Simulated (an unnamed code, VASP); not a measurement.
Two plane-wave programs on Si3Ag

```
CELL_PARAMETERS angstrom
5.14146 0.00000 0.00000
0.00000 5.14146 0.00000
0.00000 0.00000 5.14146
ATOMIC_POSITIONS crystal
Si 0.25000 0.00000 0.50000
Si 0.50000 0.75000 0.00000
Si 0.75000 0.00000 0.50000
Si 0.50000 0.25000 0.00000
Si 0.00000 0.50000 0.75000
Si 0.00000 0.50000 0.25000
Ag 0.00000 0.00000 0.00000
Ag 0.50000 0.50000 0.50000
```

Change from the starting cell: species swapped into the Cr3Os type (Pm-3n, No. 223).

Alike in both runs: task single point; functional PBE; k mesh 4 × 4 × 4; occupations gaussian, width 0.1 eV; no spin polarisation.

```csv
,VASP,unnamed code
version,VASP 6.6.1,unnamed code
potentials or method,"VASP PAW PBE potentials, release 64 (Si, Ag)","scalar-relativistic, plane waves, PAW"
plane-wave cutoff (eV),520,420
valence electrons in the cell,46,62
```

```csv
,VASP,unnamed code,unnamed code less VASP
gap on the k mesh at the Fermi level (eV),none,none,-
pressure (GPa),-0.8,-0.8,+0.06
```

A gap of «none» marks a metal or a gap that the smearing closes. VASP's potentials hold 46 valence electrons a cell and the unnamed code's 62, so a difference there can come from the potentials and not from the codes.

Time and hardware:

- unnamed code: 2.8 s of wall time on 1 thread of an Arm Neoverse V2, started by `dft run input.yaml --threads 1 --pin off --max-ram 2560MiB --backend cpu --events-out ev --progress --plain --runs-dir out`.

Each time is that of a single run on a host shared with other jobs, which can slow it. A time includes anything else that the run computed. The unnamed code was a development build. These times show the scale of the cost.
